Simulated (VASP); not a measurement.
Wanted: the native input for a VASP 6.6.1 run.

```
Task                   : single point
Functional             : PBE
Potentials or basis    : VASP PAW PBE potentials, release 64 (Ag, Cl)
Cutoff                 : 500 eV
k mesh                 : 4 × 4 × 4
Occupations            : gaussian, width 0.01 eV
Spin                   : no spin polarisation
Dipole correction      : no
Further INCAR settings : ALGO = Normal; EDIFF = 1e-06; NBANDS = 16
```

The structure of AgCl lies in POSCAR:

```
AgCl
1.0
    0.0000000000      2.7731838126      2.7731838126
    2.7731838126      0.0000000000      2.7731838126
    2.7731838126      2.7731838126      0.0000000000
Ag Cl
1 1
Direct
    0.0000000000      0.0000000000      0.0000000000
    0.5000000000      0.5000000000      0.5000000000
```

The input as run:

INCAR

```
SYSTEM = AgCl
PREC = Accurate ; ENCUT = 500
EDIFF = 1E-6 ; ISMEAR = 0
SIGMA = 0.01 ; LREAL = .FALSE.
LASPH = .TRUE. ; NELM = 120
ALGO = Normal ; ISIF = 2
LWAVE = .FALSE. ; LCHARG = .FALSE.
GGA = PE ; NBANDS = 16
GGA_COMPAT = .FALSE.
```

KPOINTS

```
regular mesh
0
G
  4 4 4
  0 0 0
```

Potentials or basis: VASP PAW PBE potentials, release 64 (Ag, Cl).

Run with:

```sh
$ cat potpaw_PBE.64/Ag/POTCAR potpaw_PBE.64/Cl/POTCAR > POTCAR
$ mpirun -np 1 vasp_std > vasp.out
```

It gave:

```yaml
Pressure: 1.6 GPa
Band_gap_on_the_k_mesh: 0.90 eV (least direct gap 3.22 eV)
```

Caveat: the k points lie up to 0.49 Å⁻¹ apart.

Run time: 12 s on 1 thread of Intel Xeon 8259CL (shared host), peak memory 0.16 GiB.
